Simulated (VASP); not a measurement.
# HgTe (F-43m) in VASP: notebook

The runs below take HgTe through single point, relaxation of cell and atoms, with r2SCAN.

All numbers are computed with VASP 6.6.1; they aren't measurements. Logs are shortened: lines on timing, memory, paths and dates and some standing lists are left out, and cuts for length are marked.

### 1 The cell of the first run

It takes space group F-43m (No. 216, cubic). The conventional cell has a = 6.575 Å, b = 6.575 Å, c = 6.575 Å, α = 90.00°, β = 90.00°, γ = 90.00°. Hg (site symmetry -43m) has 4 Te at 2.85 Å within 3.8 Å. Within 3.8 Å of Te (site symmetry -43m) lie 4 Hg at 2.85 Å.

### 2 Single point, r2SCAN

POSCAR

```
HgTe
1.0
    0.0000000000      3.2876126894      3.2876126894
    3.2876126894      0.0000000000      3.2876126894
    3.2876126894      3.2876126894      0.0000000000
Hg Te
1 1
Direct
    0.0000000000      0.0000000000      0.0000000000
    0.2500000000      0.2500000000      0.2500000000
```

INCAR.step1

```
SYSTEM = HgTe
ALGO     = Normal         ! electronic algorithm
EDIFF    = 1E-5           ! SCF threshold, eV
ENCUT    = 550            ! plane-wave cutoff, eV
GGA      = PE             ! functional
GGA_COMPAT= .FALSE.      
ISMEAR   = 0              ! smearing method
LASPH    = .TRUE.         ! aspherical terms in the spheres
LCHARG   = .FALSE.        ! write CHGCAR
LREAL    = .FALSE.        ! projectors in reciprocal space
LWAVE    = .TRUE.         ! write WAVECAR
NBANDS   = 16             ! bands
NELM     = 120            ! most SCF steps
PREC     = Accurate       ! precision mode
SIGMA    = 0.1            ! smearing width, eV
```

INCAR.step2

```
SYSTEM = HgTe
ALGO     = Normal         ! electronic algorithm
EDIFF    = 1E-6           ! SCF threshold, eV
ENCUT    = 550            ! plane-wave cutoff, eV
GGA_COMPAT= .FALSE.      
ISIF     = 2              ! what is computed and relaxed
ISMEAR   = 0              ! smearing method
ISTART   = 1            
LASPH    = .TRUE.         ! aspherical terms in the spheres
LCHARG   = .FALSE.        ! write CHGCAR
LMIXTAU  = .TRUE.       
LREAL    = .FALSE.        ! projectors in reciprocal space
LWAVE    = .FALSE.        ! write WAVECAR
METAGGA  = R2SCAN         ! meta-GGA
NBANDS   = 16             ! bands
NELM     = 120            ! most SCF steps
PREC     = Accurate       ! precision mode
SIGMA    = 0.1            ! smearing width, eV
```

KPOINTS

```
k-points
0
G
  12 12 12
  0 0 0
```

Potentials or basis: VASP PAW PBE potentials, release 64 (Hg, Te).

The run is started by

```
cat potpaw_PBE.64/Hg/POTCAR potpaw_PBE.64/Te/POTCAR > POTCAR
cp INCAR.step1 INCAR
mpirun -np 1 vasp_std > vasp.out
cp INCAR.step2 INCAR
mpirun -np 1 vasp_std > vasp.out
```

OUTCAR:

```text
SYSTEM = HgTe
   EDIFF = 1E-6
   ENCUT = 550
   ISIF = 2
   ISMEAR = 0
   ISTART = 1
   LASPH = .TRUE.
   LREAL = .FALSE.
   METAGGA = R2SCAN
   NELM = 120
   PREC = Accurate

 ion  position               nearest neighbor table
   1  0.000  0.000  0.000-   2 2.85   2 2.85   2 2.85   2 2.85
   2  0.250  0.250  0.250-   1 2.85   1 2.85   1 2.85   1 2.85

  LATTYP: Found a face centered cubic cell.
 ALAT       =     6.5752253788

  Lattice vectors:

 A1 = (   0.0000000000,   3.2876126894,   3.2876126894)
 A2 = (   3.2876126894,   0.0000000000,   3.2876126894)
 A3 = (   3.2876126894,   3.2876126894,   0.0000000000)

Analysis of symmetry for initial positions (statically):
=====================================================================
 Subroutine PRICEL returns:
 Original cell was already a primitive cell.

 Routine SETGRP: Setting up the symmetry group for a
 face centered cubic supercell.

 Subroutine GETGRP returns: Found 24 space group operations
 (whereof 24 operations were pure point group operations)
 out of a pool of 48 trial point group operations.

The static configuration has the point symmetry T_d .

Analysis of symmetry for dynamics (positions and initial velocities):
=====================================================================
 Subroutine PRICEL returns:
 Original cell was already a primitive cell.

 Routine SETGRP: Setting up the symmetry group for a
 face centered cubic supercell.

 Subroutine GETGRP returns: Found 24 space group operations
 (whereof 24 operations were pure point group operations)
 out of a pool of 48 trial point group operations.

The dynamic configuration has the point symmetry T_d .

 Subroutine INISYM returns: Found 24 space group operations
 (whereof 24 operations are pure point group operations),
 and found     1 'primitive' translations

----------------------------------------------------------------------------------------

                                     Primitive cell

  volume of cell :      71.0676

  direct lattice vectors                    reciprocal lattice vectors
     0.000000000  3.287612689  3.287612689    -0.152086042  0.152086042  0.152086042
     3.287612689  0.000000000  3.287612689     0.152086042 -0.152086042  0.152086042
     3.287612689  3.287612689  0.000000000     0.152086042  0.152086042 -0.152086042

  length of vectors
     4.649386453  4.649386453  4.649386453     0.263420751  0.263420751  0.263420751
[... 80 lines left out ...]
   NELM   =    120;   NELMIN=  2; NELMDL=  0     # of ELM steps
   EDIFF  = 0.1E-05   stopping-criterion for ELM
   LREAL  =      F    real-space projection
   EDIFFG = 0.1E-04   stopping-criterion for IOM
   NSW    =      0    number of steps for IOM
   IBRION =     -1    ionic relax: 0-MD 1-quasi-New 2-CG
   NFREE  =      0    steps in history (QN), initial steepest desc. (CG)
   ISIF   =      2    stress and relaxation
   ISYM   =      2    0-nonsym 1-usesym 2-fastsym
   POTIM  = 0.5000    time-step for ionic-motion
   TEBEG  =    0.0;   TEEND  =   0.0 temperature during run
   PSTRESS=    0.0 pullay stress
   NELECT =      18.0000    total number of electrons
   NUPDOWN=      -1.0000    fix difference up-down
   EMIN   =  10.00;   EMAX   =-10.00  energy-range for DOS
   EFERMI =   0.00;   METHOD = LEGACY
   ISMEAR =     0;   SIGMA  =   0.10  broadening in eV -4-tet -1-fermi 0-gaus
   EFERMI_NEDOS =   21; number of points for ismear=-14 and -15
   IALGO  =     38    algorithm
   IMIX   =      4    mixing-type and parameters
     AMIX     =   0.40;   BMIX     =  1.00
     AMIX_MAG =   1.60;   BMIX_MAG =  1.00
  volume/ion in A,a.u.               =      35.53       239.79
  Fermi-wavevector in a.u.,A,eV,Ry     =   1.035798  1.957374 14.597381  1.072877
  Thomas-Fermi vector in A             =   2.170158
   LORBIT       =      0    0 simple, 1 ext, 2 COOP (PROOUT), +10 PAW based schemes
   METAGGA = R2SCAN    functional components
   LHFCALC =     F    Hartree Fock is set to
   AEXX    =    0.0000 exact exchange contribution
   IVDW    =     0    specifies the selected vdW correction
   LEPSILON=     F    determine dielectric tensor
   LRPA    =     F    only Hartree local field effects (RPA)
 non-spin polarized calculation
 Gauss-broadening in eV      SIGMA  =   0.10
  energy-cutoff  :      550.00
  volume of cell :       71.07
 maximum number of plane-waves:      2120
   NGX = 17   NGY = 17   NGZ = 17

 number of electron      18.0000001 magnetization

 Free energy of the ion-electron system (eV)
  ---------------------------------------------------
  ext. energy  EPLUGINS =         0.00000000
  ---------------------------------------------------
  free energy    TOTEN  =       -75.16458677 eV

  energy without entropy =      -75.16442782  energy(sigma->0) =      -75.16450730

 E-fermi :   2.3997     XC(G=0):  -9.0722

 val. band max:        2.3333154324   @ k =   0.0000   0.0000   0.0000
 cond. band min:       2.8662455663   @ k =   0.0833   0.0000   0.0000
 fundamental gap:      0.5329301340
 Fermi energy:         2.3997406714

 k-point     1 :       0.0000    0.0000    0.0000
  band No.  band energies     occupation
      1      -9.7043      2.00000
      2      -5.0143      2.00000
      3      -5.0143      2.00000
      4      -5.0143      2.00000
      5      -4.5048      2.00000
      6      -4.5048      2.00000
[... 433 lines left out ...]
      3      -4.8527      2.00000
      4      -4.5182      2.00000
      5      -4.4943      2.00000
      6      -4.1920      2.00000
[... 8 lines left out ...]
     15      12.1216      0.00000
     16      12.3442      0.00000

 [... further k-points ...]

------------------------ aborting loop because EDIFF is reached ----------------------------------------

  FORCE on cell =-STRESS in cart. coord.  units (eV):
  Direction    XX          YY          ZZ          XY          YZ          ZX
  --------------------------------------------------------------------------------------
  -------------------------------------------------------------------------------------
  Total        0.0075903      0.0075903      0.0075903      0.0000000      0.0000000     -0.0000000
  in kB        0.1711183      0.1711183      0.1711183      0.0000000      0.0000000     -0.0000000
  external PRESSURE =       0.1711183 kB  Pullay stress =       0.0000000 kB

 VOLUME and BASIS-vectors are now :
 -----------------------------------------------------------------------------
  energy-cutoff  :      550.00
  volume of cell :       71.07
      direct lattice vectors                 reciprocal lattice vectors
     0.000000000  3.287612689  3.287612689    -0.152086042  0.152086042  0.152086042
     3.287612689  0.000000000  3.287612689     0.152086042 -0.152086042  0.152086042
     3.287612689  3.287612689  0.000000000     0.152086042  0.152086042 -0.152086042

 POSITION                                       TOTAL-FORCE (eV/Angst)
 -----------------------------------------------------------------------------------
      0.00000      0.00000      0.00000        -0.000000     -0.000000     -0.000000
      1.64381      1.64381      1.64381         0.000000      0.000000      0.000000
 -----------------------------------------------------------------------------------
    total drift:                                0.000000      0.000000     -0.000000

  FREE ENERGIE OF THE ION-ELECTRON SYSTEM (eV)
  ---------------------------------------------------
  free  energy   TOTEN  =       -75.1645867745 eV

  energy  without entropy=      -75.1644278222  energy(sigma->0) =      -75.16450730
```

It took 9.3 min on 1 thread of Oxide Virtual Turin-like, shared host; peak memory 0.24 GiB.

Results:

```yaml
Free_energy: -75.1646 eV
Pressure: 0.0 GPa
Band_gap_on_the_k_mesh: zero (filled and empty bands touch)
```

Caveat: semilocal functionals underestimate gaps, and a narrow one can read as zero; the PAW data sets were made with another functional, which shifts forces and pressure a little; spin-orbit coupling is left out, which moves the levels of the heavy elements.

### 3 Relaxation of cell and atoms, r2SCAN

POSCAR is that of step 2.

INCAR.step1

```
PREC = Accurate
ENCUT = 550
ISMEAR = 0
SIGMA = 0.1
LREAL = F
LASPH = T
NELM = 120
GGA = PE
ALGO = Normal
EDIFF = 1E-5
LWAVE = T
LCHARG = F
GGA_COMPAT = F
IBRION = 2
ISIF = 3
EDIFFG = -0.005
NELMIN = 4
NSW = 100
```

INCAR.step2

```
PREC = Accurate
ENCUT = 550
EDIFF = 1E-7
ISMEAR = 0
SIGMA = 0.1
LREAL = F
LASPH = T
NELM = 120
ALGO = Normal
ISIF = 3
LWAVE = F
LCHARG = F
METAGGA = R2SCAN
LMIXTAU = T
IBRION = 2
NSW = 100
EDIFFG = -0.005
ISTART = 1
GGA_COMPAT = F
NELMIN = 4
```

KPOINTS

```
Automatic mesh
0
Gamma
  12 12 12
```

Potentials or basis: VASP PAW PBE potentials, release 64 (Hg, Te).

The run is started by

```
cat potpaw_PBE.64/Hg/POTCAR potpaw_PBE.64/Te/POTCAR > POTCAR
cp INCAR.step1 INCAR
mpirun -np 1 vasp_std > vasp.out
cp INCAR.step2 INCAR
mpirun -np 1 vasp_std > vasp.out
```

OUTCAR:

```text
PREC = Accurate
   ENCUT = 550
   EDIFF = 1E-7
   ISMEAR = 0
   LREAL = F
   LASPH = T
   NELM = 120
   ISIF = 3
   METAGGA = R2SCAN
   IBRION = 2
   NSW = 100
   EDIFFG = -0.005
   ISTART = 1
   NELMIN = 4

 ion  position               nearest neighbor table
   1  0.000  0.000  0.000-   2 2.85   2 2.85   2 2.85   2 2.85
   2  0.250  0.250  0.250-   1 2.85   1 2.85   1 2.85   1 2.85

  LATTYP: Found a face centered cubic cell.
[... 577 lines left out ...]

  FORCE on cell =-STRESS in cart. coord.  units (eV):
  Direction    XX          YY          ZZ          XY          YZ          ZX
  --------------------------------------------------------------------------------------
  -------------------------------------------------------------------------------------
  Total        0.0071896      0.0071896      0.0071896     -0.0000000      0.0000000      0.0000000
  in kB        0.1620848      0.1620848      0.1620848     -0.0000000      0.0000000      0.0000000
  external PRESSURE =       0.1620848 kB  Pullay stress =       0.0000000 kB

 VOLUME and BASIS-vectors are now :
 -----------------------------------------------------------------------------
  energy-cutoff  :      550.00
  volume of cell :       71.07
      direct lattice vectors                 reciprocal lattice vectors
     0.000000000  3.287612689  3.287612689    -0.152086042  0.152086042  0.152086042
     3.287612689  0.000000000  3.287612689     0.152086042 -0.152086042  0.152086042
     3.287612689  3.287612689  0.000000000     0.152086042  0.152086042 -0.152086042

 POSITION                                       TOTAL-FORCE (eV/Angst)
 -----------------------------------------------------------------------------------
      0.00000      0.00000      0.00000         0.000000     -0.000000     -0.000000
      1.64381      1.64381      1.64381         0.000000      0.000000      0.000000
 -----------------------------------------------------------------------------------
    total drift:                                0.000000      0.000000     -0.000000

  FREE ENERGIE OF THE ION-ELECTRON SYSTEM (eV)
  ---------------------------------------------------
  free  energy   TOTEN  =       -75.1645869818 eV

  energy  without entropy=      -75.1644280300  energy(sigma->0) =      -75.16450751

 reached required accuracy - stopping structural energy minimisation
```

OSZICAR.step1:

```text
N       E                     dE             d eps       ncg     rms          rms(c)
DAV:   1     0.111322151376E+03    0.11132E+03   -0.83849E+03  1880   0.125E+03
DAV:   2     0.923062159959E+00   -0.11040E+03   -0.10463E+03  2037   0.273E+02
DAV:   3    -0.379579492545E+01   -0.47189E+01   -0.46932E+01  2322   0.576E+01
[... 20 lines left out ...]
DAV:   1    -0.365958476807E+01   -0.87093E-02   -0.17252E-01  1977   0.499E+00    0.680E-01
DAV:   2    -0.365214526339E+01    0.74395E-02   -0.19694E-02  1967   0.205E+00    0.217E-01
DAV:   3    -0.365138944283E+01    0.75582E-03   -0.22038E-03  1952   0.450E-01    0.212E-01
DAV:   4    -0.365128693645E+01    0.10251E-03   -0.24383E-04  1992   0.126E-01    0.341E-02
DAV:   5    -0.365127944831E+01    0.74881E-05   -0.40090E-05  1847   0.789E-02
   3 F= -.36512794E+01 E0= -.36511972E+01  d E =-.103120E-01
```

Wall time 12 min (1 thread of Oxide Virtual Turin-like, shared host); peak memory 0.24 GiB.

Results:

* Free energy: -75.1646 eV
* Pressure after relaxing: 0.0 GPa
* Band gap on the k mesh: zero (filled and empty bands touch)

Final structure:
```
Hg Te
1.0
     0.00000    3.28761    3.28761
     3.28761    0.00000    3.28761
     3.28761    3.28761    0.00000
Hg Te
1 1
Direct
  0.00000 0.00000 0.00000
  0.25000 0.25000 0.25000
```

Caveat: the relaxation stopped at its first step, so nothing moved; semilocal functionals underestimate gaps, and a narrow one can read as zero; the PAW data sets were made with another functional, which shifts forces and pressure a little; spin-orbit coupling is left out, which moves the levels of the heavy elements.

The gap in the log of VASP goes by the Fermi energy; the results here count the filled bands.